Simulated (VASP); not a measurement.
# Pb (P6_3/mmc) in VASP: settings compared, part 2 of 2

VASP 6.6.1.

## (4) Single point, HSE06, non-collinear spin, zero start, spin-orbit coupling

This run uses another cell than the first one, of 29.31 Å³/atom.

POSCAR

```
Pb
1.0
    3.4800000000      0.0000000000      0.0000000000
   -1.7400000000      3.0137684052      0.0000000000
    0.0000000000      0.0000000000      5.5900000000
Pb
2
Direct
    0.6666666667      0.3333333333      0.7500000000
    0.3333333333      0.6666666667      0.2500000000
```

INCAR.step1

```
PREC     = Accurate       # precision mode
ENCUT    = 520            # plane-wave cutoff, eV
EDIFF    = 1E-5           # SCF threshold, eV
ISMEAR   = -1             # smearing method
SIGMA    = 0.05           # smearing width, eV
LREAL    = F              # projectors in reciprocal space
LASPH    = T              # aspherical terms in the spheres
NELM     = 150            # most SCF steps
ALGO     = Normal         # electronic algorithm
ISIF     = 2              # what is computed and relaxed
LWAVE    = T              # write WAVECAR
MAGMOM   = 0 0 0 0 0 0    # initial moments
LORBIT   = 11             # projections on sites
LSORBIT  = T              # spin-orbit coupling
GGA_COMPAT= F            
LORBMOM  = T            
NBANDS   = 40             # bands
GGA      = PE             # functional
```

INCAR.step2

```
PREC     = Accurate       # precision mode
ENCUT    = 520            # plane-wave cutoff, eV
EDIFF    = 1E-7           # SCF threshold, eV
ISMEAR   = -1             # smearing method
SIGMA    = 0.05           # smearing width, eV
LREAL    = F              # projectors in reciprocal space
LASPH    = T              # aspherical terms in the spheres
NELM     = 150            # most SCF steps
ALGO     = Normal         # electronic algorithm
ISIF     = 2              # what is computed and relaxed
LWAVE    = F              # write WAVECAR
LCHARG   = T              # write CHGCAR
MAGMOM   = 0 0 0 0 0 0    # initial moments
LORBIT   = 11             # projections on sites
LSORBIT  = T              # spin-orbit coupling
GGA_COMPAT= F            
LORBMOM  = T            
GGA      = PE             # functional
LHFCALC  = T              # exact exchange
HFSCREEN = 0.2079         # screening, 1/A
PRECFOCK = Normal       
LVHAR    = T            
NBANDS   = 40             # bands
ISTART   = 1
```

KPOINTS

```
Automatic mesh
0
Gamma
  4 4 2
```

Potentials or basis: VASP PAW PBE potentials, release 64 (Pb_d).

Command:

```
cat potpaw_PBE.64/Pb_d/POTCAR > POTCAR
cp INCAR.step1 INCAR
mpirun -np 1 vasp_ncl > vasp.out
cp INCAR.step2 INCAR
mpirun -np 1 vasp_ncl > vasp.out
```

OUTCAR:

```text
PREC = Accurate
   ENCUT = 520
   EDIFF = 1E-7
   ISMEAR = -1
   LREAL = F
   LASPH = T
   NELM = 150
   ISIF = 2
   LORBIT = 11
   LSORBIT = T
   GGA = PE
   LHFCALC = T
   HFSCREEN = 0.2079
   PRECFOCK = Normal
   ISTART = 1

 ion  position               nearest neighbor table
   1  0.667  0.333  0.750-   2 3.44   2 3.44   2 3.44   2 3.44   2 3.44   2 3.44
   2  0.333  0.667  0.250-   1 3.44   1 3.44   1 3.44   1 3.44   1 3.44   1 3.44

  LATTYP: Found a hexagonal cell.
 ALAT       =     3.4800000000
 C/A-ratio  =     1.6063218391

  Lattice vectors:
[... 631 lines left out ...]
    -0.0130877    -0.0124081    -0.0395690     0.0000000    -0.0130877
    -0.0509386    -0.0130878     0.0000000    -0.0130877     0.0000000
 l=   3
     0.0000000     0.0000000     0.0000000     0.0000000     0.0000000     0.0000000     0.0000000
     0.0000000     0.0000000     0.0000000     0.0000000     0.0000000     0.0000000     0.0000000
     0.0000000     0.0000000     0.0000000     0.0000000     0.0000000     0.0000000     0.0000000
     0.0000000     0.0000000     0.0000000     0.0000000     0.0000000     0.0000000     0.0000000
     0.0000000     0.0000000     0.0000000     0.0000000     0.0000000     0.0000000     0.0000000
     0.0000000     0.0000000     0.0000000     0.0000000     0.0000000     0.0000000     0.0000000
     0.0000000     0.0000000     0.0000000     0.0000000     0.0000000     0.0000000     0.0000000

 total charge

# of ion       s       p       d       tot
------------------------------------------
    1        1.377   0.781   9.823  11.981
    2        1.377   0.781   9.823  11.981
--------------------------------------------------
tot          2.753   1.562  19.646  23.961

 magnetization (x)

# of ion       s       p       d       tot
------------------------------------------
    1       -0.000   0.000   0.000  -0.000
    2       -0.000   0.000   0.000  -0.000
--------------------------------------------------
tot         -0.000   0.000   0.000  -0.000

 magnetization (y)

# of ion       s       p       d       tot
------------------------------------------
    1        0.000  -0.000  -0.000   0.000
    2        0.000  -0.000  -0.000   0.000
--------------------------------------------------
tot          0.000  -0.000  -0.000   0.000

 magnetization (z)

# of ion       s       p       d       tot
------------------------------------------
    1        0.000   0.000   0.000   0.000
    2        0.000   0.000   0.000   0.000
--------------------------------------------------
tot          0.000   0.000   0.000   0.000
```

OUTCAR.step1:

```text
PREC = Accurate
   ENCUT = 520
   EDIFF = 1E-5
   ISMEAR = -1
   LREAL = F
   LASPH = T
   NELM = 150
   ISIF = 2
[... 663 lines left out ...]
tot          0.000  -0.000   0.000   0.000

 magnetization (y)

# of ion       s       p       d       tot
------------------------------------------
    1        0.000   0.000   0.000   0.000
    2        0.000   0.000   0.000   0.000
--------------------------------------------------
tot          0.000   0.000   0.000   0.000

 magnetization (z)

# of ion       s       p       d       tot
------------------------------------------
    1        0.000   0.000   0.000   0.000
    2        0.000   0.000   0.000   0.000
--------------------------------------------------
tot          0.000   0.000   0.000   0.000
```

OSZICAR.step1:

```text
N       E                     dE             d eps       ncg     rms          rms(c)
DAV:   1     0.355562975821E+03    0.35556E+03   -0.13613E+04   640   0.174E+03
DAV:   2     0.296008021347E+02   -0.32596E+03   -0.31740E+03   648   0.484E+02
DAV:   3    -0.614077027653E+01   -0.35742E+02   -0.35229E+02   784   0.199E+02
DAV:   4    -0.775810285962E+01   -0.16173E+01   -0.16120E+01   784   0.470E+01
DAV:   5    -0.783043256714E+01   -0.72330E-01   -0.72320E-01   928   0.886E+00    0.852E-01
DAV:   6    -0.781141687400E+01    0.19016E-01   -0.44884E-02   912   0.291E+00    0.421E-01
DAV:   7    -0.780564061830E+01    0.57763E-02   -0.10551E-02   848   0.140E+00    0.294E-01
DAV:   8    -0.780516445052E+01    0.47617E-03   -0.78487E-04   920   0.303E-01    0.732E-02
DAV:   9    -0.780504850119E+01    0.11595E-03   -0.30604E-04   720   0.263E-01    0.828E-03
DAV:  10    -0.780504037511E+01    0.81261E-05   -0.14226E-05   616   0.649E-02
   1 F= -.78050404E+01 E0= -.77860557E+01  d E =-.379693E-01  mag=     0.0000     0.0000     0.0000
```

Run time: 1.8 h. Hardware: 1 thread of Oxide Virtual Turin-like, shared host; peak memory 0.39 GiB.

Results:

```
Free energy                                           : -8.8587 eV
Pressure                                              : 0.3 GPa
Net moment                                            : 0.00 μB per cell
Valence electrons inside the program's atomic spheres : Pb 11.98
```

Moments on the atoms (μB; x, y, z):
```
Pb  0.00 0.00 0.00
Pb  0.00 0.00 0.00
```

Caveat: the k points lie up to 0.56 Å⁻¹ apart; the PAW data sets were made with another functional, which shifts forces and pressure a little.

## (5) Overview

```csv
level,spin,cell,k mesh,screening parameter,gap on the mesh (eV),pressure (GPa)
HSE06,off,"a = 3.548, b = 3.548, c = 5.700 Å, angles 90.0, 90.0, 120.0°, 2 atoms",6 × 6 × 4,0.2079 1/Å,none,0.1
PBE0,off,"a = 3.548, b = 3.548, c = 5.700 Å, angles 90.0, 90.0, 120.0°, 2 atoms",6 × 6 × 4,-,none,-0.1
HSE06,"non-collinear, zero start, SOC","a = 3.480, b = 3.480, c = 5.590 Å, angles 90.0, 90.0, 120.0°, 2 atoms",4 × 4 × 2,0.2079 1/Å,-,0.3
```

Alike in all rows: task single point; potentials or basis VASP PAW PBE potentials, release 64 (Pb_d); cutoff (eV) 520; smearing fermi-dirac 0.05 eV.

Caveats: some runs use coarse meshes; the PAW data sets were made with another functional, which shifts forces and pressure a little; spin-orbit coupling is left out, which moves the levels of the heavy elements (at least some runs).

Total energies depend on the potentials used, so only differences within one code and one set of settings carry meaning.
